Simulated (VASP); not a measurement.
**MnAs: single point with PBE**

MnAs:

```
Mn As
1.0
     3.64843    0.00000    0.00000
    -1.82421    3.15963    0.00000
     0.00000    0.00000    5.49617
Mn As
2 2
Cartesian
  0.0000 0.0000 0.0000
  0.0000 0.0000 2.7481
  0.0000 2.1064 1.3740
  1.8242 1.0532 4.1221
```

```
Program                : VASP 6.6.1
Task                   : single point
Functional             : PBE
Potentials or basis    : VASP PAW PBE potentials, release 64 (Mn_pv, As)
Cutoff                 : 520 eV
k mesh                 : 10 × 10 × 6
Occupations            : gaussian, width 0.05 eV
Spin                   : collinear spin, ferromagnetic start
Starting moments       : [3.5, 3.5, 0.0, 0.0] μB
Dipole correction      : no
Further INCAR settings : ALGO = Normal; EDIFF = 1e-06; NBANDS = 30
```

```json
{"Pressure": "0.2 GPa", "Net moment": "5.59 μB per cell", "Site moments": "Mn +2.87; As -0.12 μB", "Valence electrons inside the program's atomic spheres": "Mn 11.68; As 2.81"}
```

Levels at points of the mesh, in eV from the Fermi level:
Spin up:
```csv
k point,band 17,band 18,band 19,band 20,band 21,band 22,band 23,band 24,band 25,band 26
"(0.00, 0.00, 0.00)",-1.57,-1.57,-0.03,0.62,0.62,1.81,3.23,3.23,3.90,5.94
"(0.50, 0.00, 0.00)",-2.02,-1.98,-1.90,-1.61,-1.40,-0.14,1.48,3.61,5.06,5.09
"(0.00, 0.00, 0.50)",-2.43,-2.43,-0.75,-0.75,2.34,2.34,2.34,2.34,5.83,5.83
"(0.50, 0.00, 0.50)",-2.11,-2.11,-1.76,-1.76,0.67,0.67,1.73,1.73,4.51,4.51
```
Spin down:
| k point | band 12 | band 13 | band 14 | band 15 | band 16 | band 17 | band 18 | band 19 |
| --- | --- | --- | --- | --- | --- | --- | --- | --- |
| (0.00, 0.00, 0.00) | -1.43 | -0.40 | -0.40 | -0.17 | -0.17 | 0.58 | 0.58 | 1.22 |
| (0.50, 0.00, 0.00) | -3.36 | -3.00 | -2.22 | -1.63 | 0.54 | 0.61 | 0.67 | 0.69 |
| (0.00, 0.00, 0.50) | -2.26 | -2.26 | -2.26 | 0.22 | 0.22 | 0.22 | 0.22 | 0.76 |
| (0.50, 0.00, 0.50) | -2.64 | -2.46 | -2.46 | -0.23 | -0.23 | 0.81 | 0.81 | 0.95 |

Run time: 87 s on 1 thread of AMD EPYC 9R45 96-Core Processor (Zen 5) (shared host), peak memory 0.27 GiB.

Caveat: the run started ferromagnetic, and an antiferromagnetic order may lie lower in energy.
